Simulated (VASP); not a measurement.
# InAs (Imm2) in VASP: a series of runs

The runs below take InAs through single point, with PBE.

Everything below comes from runs of VASP 6.6.1. Logs are shortened: lines on timing, memory, paths and dates and some standing lists are left out, and cuts for length are marked.

**1. The cell of the first run**

It takes space group Imm2 (No. 44, orthorhombic). Conventional cell: a = 4.170 Å, b = 4.383 Å, c = 6.048 Å, α = 90.00°, β = 90.00°, γ = 90.00°. Within 3.4 Å of In (site symmetry mm2) lie 4 As at 2.58 to 2.66 Å. Within 3.4 Å of As (site symmetry mm2) lie 4 In at 2.58 to 2.66 Å.

**2. Single point, PBE (strain -0.0500 x Voigt [0, 0, 0, 0, 1, 0])**

Contents of INCAR:

```
PREC     = Accurate       # precision mode
ENCUT    = 500            # plane-wave cutoff, eV
EDIFF    = 1E-6           # SCF threshold, eV
ISMEAR   = 0              # smearing method
SIGMA    = 0.15           # smearing width, eV
LREAL    = F              # projectors in reciprocal space
LASPH    = T              # aspherical terms in the spheres
NELM     = 120            # most SCF steps
ALGO     = Normal         # electronic algorithm
ISIF     = 2              # what is computed and relaxed
LWAVE    = F              # write WAVECAR
LCHARG   = T              # write CHGCAR
GGA      = PE             # functional
LELF     = T              # ELF
LVHAR    = T            
NBANDS   = 16             # bands
GGA_COMPAT= F
```

Contents of KPOINTS:

```
Automatic mesh
0
Gamma
  14 14 14
```

Contents of POSCAR:

```
InAs
1.0
   -0.0756000000      3.0240000000      3.0240000000
    2.9484000000      0.0000000000      2.9484000000
    3.0240000000      3.0240000000     -0.0756000000
In As
1 1
Direct
    0.0000000000      0.0000000000      0.0000000000
    0.7500000000      0.7500000000      0.7500000000
```

Potentials or basis: VASP PAW PBE potentials, release 64 (In_d, As).

Command:

```sh
> cat potpaw_PBE.64/In_d/POTCAR potpaw_PBE.64/As/POTCAR > POTCAR
> mpirun -np 1 vasp_std > vasp.out
```

OUTCAR:

```text
PREC = Accurate
   ENCUT = 500
   EDIFF = 1E-6
   ISMEAR = 0
   LREAL = F
   LASPH = T
   NELM = 120
   ISIF = 2
   GGA = PE

 ion  position               nearest neighbor table
   1  0.000  0.000  0.000-   2 2.58   2 2.58   2 2.66   2 2.66
   2  0.750  0.750  0.750-   1 2.58   1 2.58   1 2.66   1 2.66

  LATTYP: Found a body centered orthorhombic cell.
 ALAT       =     4.1696672673
 B/A-ratio  =     1.0512820513
 C/A-ratio  =     1.4504754486

  Lattice vectors:

 A1 = (   3.0240000000,  -3.0240000000,  -0.0756000000)
 A2 = (  -3.0240000000,  -3.0240000000,   0.0756000000)
 A3 = (   0.0756000000,   3.0240000000,  -3.0240000000)

Analysis of symmetry for initial positions (statically):
=====================================================================
 Subroutine PRICEL returns:
 Original cell was already a primitive cell.

 Routine SETGRP: Setting up the symmetry group for a
 body centered orthorhombic supercell.

 Subroutine GETGRP returns: Found  4 space group operations
 (whereof  4 operations were pure point group operations)
 out of a pool of  8 trial point group operations.

The static configuration has the point symmetry C_2v.

Analysis of symmetry for dynamics (positions and initial velocities):
=====================================================================
 Subroutine PRICEL returns:
 Original cell was already a primitive cell.

 Routine SETGRP: Setting up the symmetry group for a
 body centered orthorhombic supercell.

 Subroutine GETGRP returns: Found  4 space group operations
 (whereof  4 operations were pure point group operations)
 out of a pool of  8 trial point group operations.

The dynamic configuration has the point symmetry C_2v.

 Subroutine INISYM returns: Found  4 space group operations
 (whereof  4 operations are pure point group operations),
 and found     1 'primitive' translations

----------------------------------------------------------------------------------------

                                     Primitive cell

  volume of cell :      55.2718

  direct lattice vectors                    reciprocal lattice vectors
    -0.075600000  3.024000000  3.024000000    -0.161311137  0.165343915  0.161311137
     2.948400000  0.000000000  2.948400000     0.169583503 -0.165343915  0.169583503
     3.024000000  3.024000000 -0.075600000     0.161311137  0.165343915 -0.161311137

[... 81 lines left out ...]
   ENCUT  =  500.0 eV  36.75 Ry    6.06 a.u.   7.80  7.60  7.80*2*pi/ulx,y,z
   NELM   =    120;   NELMIN=  2; NELMDL= -5     # of ELM steps
   EDIFF  = 0.1E-05   stopping-criterion for ELM
   LREAL  =      F    real-space projection
   EDIFFG = 0.1E-04   stopping-criterion for IOM
   NSW    =      0    number of steps for IOM
   IBRION =     -1    ionic relax: 0-MD 1-quasi-New 2-CG
   NFREE  =      0    steps in history (QN), initial steepest desc. (CG)
   ISIF   =      2    stress and relaxation
   ISYM   =      2    0-nonsym 1-usesym 2-fastsym
   POTIM  = 0.5000    time-step for ionic-motion
   TEBEG  =    0.0;   TEEND  =   0.0 temperature during run
   PSTRESS=    0.0 pullay stress
   NELECT =      18.0000    total number of electrons
   NUPDOWN=      -1.0000    fix difference up-down
   EMIN   =  10.00;   EMAX   =-10.00  energy-range for DOS
   EFERMI =   0.00;   METHOD = LEGACY
   ISMEAR =     0;   SIGMA  =   0.15  broadening in eV -4-tet -1-fermi 0-gaus
   EFERMI_NEDOS =   21; number of points for ismear=-14 and -15
   IALGO  =     38    algorithm
   IMIX   =      4    mixing-type and parameters
     AMIX     =   0.40;   BMIX     =  1.00
     AMIX_MAG =   1.60;   BMIX_MAG =  1.00
  volume/ion in A,a.u.               =      27.64       186.50
  Fermi-wavevector in a.u.,A,eV,Ry     =   1.126327  2.128449 17.260512  1.268612
  Thomas-Fermi vector in A             =   2.263008
   LORBIT       =      0    0 simple, 1 ext, 2 COOP (PROOUT), +10 PAW based schemes
   GGA     = PE    functional components
   LHFCALC =     F    Hartree Fock is set to
   AEXX    =    0.0000 exact exchange contribution
   IVDW    =     0    specifies the selected vdW correction
   LEPSILON=     F    determine dielectric tensor
   LRPA    =     F    only Hartree local field effects (RPA)
 non-spin polarized calculation
 Gauss-broadening in eV      SIGMA  =   0.15
  energy-cutoff  :      500.00
  volume of cell :       55.27
 maximum number of plane-waves:      1422
   NGX = 15   NGY = 15   NGZ = 15

 number of electron      18.0000000 magnetization

 Free energy of the ion-electron system (eV)
  ---------------------------------------------------
  ext. energy  EPLUGINS =         0.00000000
  ---------------------------------------------------
  free energy    TOTEN  =        -7.64544630 eV

  energy without entropy =       -7.64529306  energy(sigma->0) =       -7.64536968

 E-fermi :   4.6695     XC(G=0):  -9.0940

 val. band max:        4.5832110713   @ k =   0.0000   0.0000   0.0000
 cond. band min:       5.1998592169   @ k =  -0.0000   0.0714  -0.0000
 fundamental gap:      0.6166481457
 Fermi energy:         4.6694842462

 k-point     1 :       0.0000    0.0000    0.0000
  band No.  band energies     occupation
      1      -9.8995      2.00000
      2      -9.8917      2.00000
      3      -9.8767      2.00000
      4      -9.7620      2.00000
      5      -9.7608      2.00000
      6      -7.3575      2.00000
[... 433 lines left out ...]
      3      -9.8706      2.00000
      4      -9.7645      2.00000
      5      -9.7596      2.00000
      6      -7.1559      2.00000
[... 8 lines left out ...]
     15      13.1566      0.00000
     16      13.8764      0.00000

 [... further k-points ...]

------------------------ aborting loop because EDIFF is reached ----------------------------------------

  FORCE on cell =-STRESS in cart. coord.  units (eV):
  Direction    XX          YY          ZZ          XY          YZ          ZX
  --------------------------------------------------------------------------------------
  -------------------------------------------------------------------------------------
  Total        1.4449262      1.4310036      1.4449262     -0.0000000      0.0000000      1.1072366
  in kB       41.8844101     41.4808334     41.8844101     -0.0000000      0.0000000     32.0957247
  external PRESSURE =      41.7498845 kB  Pullay stress =       0.0000000 kB

 VOLUME and BASIS-vectors are now :
 -----------------------------------------------------------------------------
  energy-cutoff  :      500.00
  volume of cell :       55.27
      direct lattice vectors                 reciprocal lattice vectors
    -0.075600000  3.024000000  3.024000000    -0.161311137  0.165343915  0.161311137
     2.948400000  0.000000000  2.948400000     0.169583503 -0.165343915  0.169583503
     3.024000000  3.024000000 -0.075600000     0.161311137  0.165343915 -0.161311137

 POSITION                                       TOTAL-FORCE (eV/Angst)
 -----------------------------------------------------------------------------------
      0.00000      0.00000      0.00000         0.000000      0.449184      0.000000
      4.42260      4.53600      4.42260        -0.000000     -0.449184     -0.000000
 -----------------------------------------------------------------------------------
    total drift:                                0.000001      0.000683      0.000001

  FREE ENERGIE OF THE ION-ELECTRON SYSTEM (eV)
  ---------------------------------------------------
  free  energy   TOTEN  =        -7.6454463008 eV

  energy  without entropy=       -7.6452930635  energy(sigma->0) =       -7.64536968
```

Wall time 3.9 min (1 thread of Intel Xeon 6975P-C, shared host); peak memory 0.48 GiB.

What came out:

- Free energy: -7.6454 eV
- Pressure: 4.2 GPa
- Largest force: 0.449 eV/Å

Forces on the atoms (eV/Å):
```
In   0.000  0.449  0.000
As   0.000 -0.449  0.000
```

Stress tensor (GPa, compression positive):
```
4.19 0.00 3.21
0.00 4.15 0.00
3.21 0.00 4.19
```

Caveat: the cell differs from its parent crystal (strain -0.0500 x Voigt [0, 0, 0, 0, 1, 0]); spin-orbit coupling is left out, which moves the levels of the heavy elements.

**3. Single point, PBE (strain +0.0250 x Voigt [0, 0, 0, 0, 1, 0])**

Contents of INCAR:

```
PREC = Accurate
ENCUT = 500
EDIFF = 1E-6
ISMEAR = 0
SIGMA = 0.15
LREAL = F
LASPH = T
NELM = 120
ALGO = Normal
ISIF = 2
LWAVE = F
LCHARG = F
GGA = PE
NBANDS = 16
GGA_COMPAT = F
```

KPOINTS is that of step 2.

Contents of POSCAR:

```
InAs
1.0
    0.0378000000      3.0240000000      3.0240000000
    3.0618000000      0.0000000000      3.0618000000
    3.0240000000      3.0240000000      0.0378000000
In As
1 1
Direct
    0.0000000000      0.0000000000      0.0000000000
    0.7500000000      0.7500000000      0.7500000000
```

Potentials or basis: VASP PAW PBE potentials, release 64 (In_d, As).

Command:

```sh
> cat potpaw_PBE.64/In_d/POTCAR potpaw_PBE.64/As/POTCAR > POTCAR
> mpirun -np 1 vasp_std > vasp.out
```

OUTCAR:

```text
PREC = Accurate
   ENCUT = 500
   EDIFF = 1E-6
   ISMEAR = 0
   LREAL = F
   LASPH = T
   NELM = 120
   ISIF = 2
   GGA = PE

 ion  position               nearest neighbor table
   1  0.000  0.000  0.000-   2 2.60   2 2.60   2 2.64   2 2.64
   2  0.750  0.750  0.750-   1 2.60   1 2.60   1 2.64   1 2.64

  LATTYP: Found a body centered orthorhombic cell.
 ALAT       =     4.2231245400
 B/A-ratio  =     1.0253164557
 C/A-ratio  =     1.4321149999

  Lattice vectors:
[... 641 lines left out ...]

 [... further k-points ...]

------------------------ aborting loop because EDIFF is reached ----------------------------------------

  FORCE on cell =-STRESS in cart. coord.  units (eV):
  Direction    XX          YY          ZZ          XY          YZ          ZX
  --------------------------------------------------------------------------------------
  -------------------------------------------------------------------------------------
  Total        1.3804568      1.3769549      1.3804568      0.0000000      0.0000000     -0.5522641
  in kB       39.9968603     39.8953971     39.9968603      0.0000000      0.0000000    -16.0011030
  external PRESSURE =      39.9630393 kB  Pullay stress =       0.0000000 kB

 VOLUME and BASIS-vectors are now :
 -----------------------------------------------------------------------------
  energy-cutoff  :      500.00
  volume of cell :       55.30
      direct lattice vectors                 reciprocal lattice vectors
     0.037800000  3.024000000  3.024000000    -0.167436876  0.165343915  0.167436876
     3.061800000  0.000000000  3.061800000     0.163302632 -0.165343915  0.163302632
     3.024000000  3.024000000  0.037800000     0.167436876  0.165343915 -0.167436876

 POSITION                                       TOTAL-FORCE (eV/Angst)
 -----------------------------------------------------------------------------------
      0.00000      0.00000      0.00000         0.000000     -0.223636      0.000000
      4.59270      4.53600      4.59270         0.000000      0.223636     -0.000000
 -----------------------------------------------------------------------------------
    total drift:                               -0.000000     -0.000063     -0.000000

  FREE ENERGIE OF THE ION-ELECTRON SYSTEM (eV)
  ---------------------------------------------------
  free  energy   TOTEN  =        -7.6668704993 eV

  energy  without entropy=       -7.6667046516  energy(sigma->0) =       -7.66678758
```

OSZICAR:

```text
N       E                     dE             d eps       ncg     rms          rms(c)
DAV:   1     0.112671897842E+03    0.11267E+03   -0.81520E+03 13760   0.118E+03
DAV:   2    -0.285697228685E+00   -0.11296E+03   -0.10817E+03 15088   0.293E+02
DAV:   3    -0.774752834824E+01   -0.74618E+01   -0.74287E+01 17720   0.744E+01
DAV:   4    -0.793497904813E+01   -0.18745E+00   -0.18741E+00 17160   0.131E+01
DAV:   5    -0.794332831735E+01   -0.83493E-02   -0.83491E-02 20464   0.235E+00    0.456E+00
DAV:   6    -0.769024938590E+01    0.25308E+00   -0.37446E-01 21736   0.103E+01    0.253E+00
DAV:   7    -0.766499087529E+01    0.25259E-01   -0.11769E-01 18744   0.305E+00    0.728E-01
DAV:   8    -0.766605983461E+01   -0.10690E-02   -0.13807E-02 17504   0.133E+00    0.200E-01
DAV:   9    -0.766665001958E+01   -0.59018E-03   -0.98551E-04 17280   0.265E-01    0.116E-01
DAV:  10    -0.766682202818E+01   -0.17201E-03   -0.20988E-04 17968   0.209E-01    0.630E-02
DAV:  11    -0.766687048631E+01   -0.48458E-04   -0.11106E-04 16608   0.122E-01    0.383E-02
DAV:  12    -0.766687049926E+01   -0.12951E-07   -0.65792E-06 16704   0.310E-02
   1 F= -.76668705E+01 E0= -.76667876E+01  d E =-.165848E-03
```

stdout:

```text
POSCAR found type information on POSCAR InAs
 POSCAR found :  2 types and       2 ions
 scaLAPACK will be used
 LDA part: xc-table for (Slater+PW92), standard interpolation
 POSCAR, INCAR and KPOINTS ok, starting setup
 FFT: planning ... GRIDC
 FFT: planning ... GRID_SOFT
 FFT: planning ... GRID
 WAVECAR not read
 entering main loop
```

It took 3.5 min on 1 thread of Intel Xeon 6975P-C, shared host; peak memory 0.47 GiB.

Results:

* Free energy: -7.6669 eV
* Pressure: 4.0 GPa
* Largest force: 0.224 eV/Å

Forces on the atoms (eV/Å):
```
In   0.000 -0.224  0.000
As   0.000  0.224  0.000
```

Caveat: the cell differs from its parent crystal (strain +0.0250 x Voigt [0, 0, 0, 0, 1, 0]); spin-orbit coupling is left out, which moves the levels of the heavy elements.
